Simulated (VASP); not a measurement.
Si11Ge5: single point with HSE06

Crystal: Si11Ge5.

```
CELL_PARAMETERS angstrom
11.00008 0.00000 0.00000
0.00000 11.00008 0.00000
0.00000 0.00000 11.00008
ATOMIC_POSITIONS crystal
Ge 0.00291 0.99821 0.00134
Ge 0.00006 0.50051 0.49875
Ge 0.62045 0.12427 0.12632
Ge 0.75185 0.25220 0.00290
Ge 0.74782 0.75104 0.00159
Ge 0.87364 0.87533 0.62185
Ge 0.75151 0.99900 0.25414
Ge 0.74860 0.50058 0.74493
Ge 0.37513 0.12491 0.37532
Ge 0.37097 0.12266 0.87509
Ge 0.37484 0.62534 0.87449
Ge 0.87320 0.12199 0.87212
Ge 0.87779 0.62283 0.87637
Ge 0.00148 0.25087 0.25137
Ge 0.00244 0.25090 0.74765
Ge 0.00106 0.74869 0.25103
Ge 0.00531 0.75055 0.74984
Ge 0.49821 0.24933 0.74597
Ge 0.49905 0.75001 0.25137
Ge 0.62189 0.37743 0.87665
Si 0.00209 0.00174 0.49805
Si 0.00332 0.49811 0.00247
Si 0.49711 0.99647 0.99907
Si 0.50073 0.99853 0.50167
Si 0.49792 0.50128 0.00421
Si 0.49850 0.50018 0.49914
Si 0.12777 0.12585 0.12591
Si 0.12716 0.12346 0.62273
Si 0.12740 0.62336 0.12446
Si 0.12933 0.62486 0.62389
Si 0.62566 0.12395 0.62235
Si 0.62392 0.62248 0.12681
Si 0.62184 0.62721 0.62175
Si 0.24955 0.25181 0.00247
Si 0.24912 0.25081 0.50067
Si 0.24949 0.75022 0.00115
Si 0.25160 0.75010 0.49971
Si 0.74921 0.24891 0.49881
Si 0.74723 0.74727 0.49749
Si 0.37455 0.37598 0.12652
Si 0.37301 0.37646 0.62206
Si 0.37313 0.87447 0.12410
Si 0.37578 0.87462 0.62463
Si 0.87695 0.37872 0.12746
Si 0.87370 0.37297 0.62138
Si 0.87579 0.87447 0.12676
Si 0.24953 0.99877 0.24807
Si 0.24837 0.99690 0.74652
Si 0.25078 0.50013 0.25012
Si 0.24913 0.49807 0.74844
Si 0.74490 0.99849 0.74775
Si 0.74927 0.49953 0.25028
Si 0.37324 0.62354 0.37589
Si 0.87662 0.12657 0.37825
Si 0.87140 0.62443 0.37418
Si 0.49894 0.25423 0.25154
Si 0.50038 0.75131 0.74800
Si 0.12887 0.37588 0.37512
Si 0.12716 0.37594 0.87689
Si 0.12765 0.87637 0.37627
Si 0.12974 0.87491 0.87567
Si 0.62523 0.37572 0.37578
Si 0.62465 0.87451 0.37907
Si 0.62193 0.87566 0.87349
```

```yaml
Program: VASP 6.6.1
Task: single point
Functional: HSE06
Potentials_or_basis: VASP PAW PBE potentials, release 64 (Ge_d, Si)
Cutoff: 520 eV
k_mesh: 1 × 1 × 1
Occupations: fermi-dirac, width 0.05 eV
Spin: no spin polarisation
Dipole_correction: no
Grid_for_exact_exchange_PRECFOCK: Fast
Further_INCAR_settings: LREAL = Auto; ALGO = Normal; EDIFF = 1e-06; NBANDS = 266
Share_of_exact_exchange: 0.25
Screening_parameter: 0.2079 1/Å
```

| Item | Value |
| --- | --- |
| Pressure | 0.8 GPa |
| Largest force | 0.094 eV/Å |
| Band gap on the k mesh | 1.13 eV |

Forces on the atoms (eV/Å):
```
Ge   0.016 -0.004  0.007
Ge   0.041  0.008  0.020
Ge   0.029  0.021  0.014
Ge  -0.036 -0.023 -0.046
Ge  -0.014 -0.003  0.021
Ge  -0.022 -0.020 -0.023
Ge  -0.009 -0.013  0.012
Ge   0.029 -0.005  0.012
Ge  -0.027 -0.012 -0.016
Ge  -0.027 -0.019 -0.009
Ge  -0.026 -0.034 -0.006
Ge  -0.005  0.039  0.048
Ge   0.013 -0.003 -0.014
Ge   0.059  0.037  0.023
Ge  -0.009  0.000 -0.007
Ge   0.015  0.026  0.021
Ge   0.026 -0.013 -0.010
Ge   0.016  0.037  0.016
Ge   0.024  0.008  0.026
Ge   0.003  0.010 -0.005
Si   0.037  0.031  0.031
Si   0.021  0.023  0.016
Si   0.012  0.003  0.049
Si   0.061 -0.005  0.017
Si   0.018 -0.053 -0.012
Si   0.023  0.033  0.003
Si  -0.012 -0.024 -0.029
Si  -0.021 -0.007 -0.042
Si   0.009 -0.020  0.000
Si  -0.066 -0.014 -0.004
Si  -0.028 -0.065 -0.033
Si   0.013  0.000  0.008
Si  -0.037 -0.047 -0.025
Si   0.018  0.007  0.007
Si   0.015  0.032  0.003
Si  -0.008  0.035  0.010
Si   0.045  0.016  0.035
Si   0.036  0.041  0.050
Si   0.038  0.067  0.044
Si  -0.022  0.017 -0.001
Si  -0.051 -0.023  0.014
Si  -0.038  0.025 -0.031
Si  -0.042 -0.042 -0.047
Si  -0.004 -0.033 -0.039
Si  -0.013  0.000  0.011
Si  -0.011  0.027 -0.020
Si   0.042  0.021  0.036
Si   0.042  0.043  0.073
Si   0.010 -0.004  0.008
Si   0.064  0.044  0.014
Si   0.030  0.037  0.031
Si   0.000  0.035  0.026
Si  -0.029 -0.009  0.009
Si  -0.030 -0.072 -0.028
Si  -0.030 -0.017 -0.012
Si   0.010 -0.029 -0.028
Si   0.021  0.032 -0.020
Si  -0.032 -0.019 -0.005
Si  -0.028 -0.016 -0.015
Si  -0.050 -0.029 -0.030
Si  -0.021 -0.035 -0.035
Si  -0.032 -0.008 -0.028
Si  -0.048 -0.037 -0.038
Si  -0.007  0.003 -0.054
```

Levels at points of the mesh, in eV from the valence-band top:
| k point | band 226 | band 227 | band 228 | band 229 | band 230 | band 231 |
| --- | --- | --- | --- | --- | --- | --- |
| (0.00, 0.00, 0.00) | -0.02 | -0.01 | 0.00 | 1.13 | 1.14 | 1.34 |

It took 15 min on 1 × NVIDIA H100 80GB with 1 thread of AMD EPYC 7R13 Processor (Zen 3), on a shared host, peak memory 1.8 GiB.

Caveat: the k points lie up to 0.57 Å⁻¹ apart; the PAW data sets were made with another functional, which shifts forces and pressure a little. A k mesh can miss the band edges.
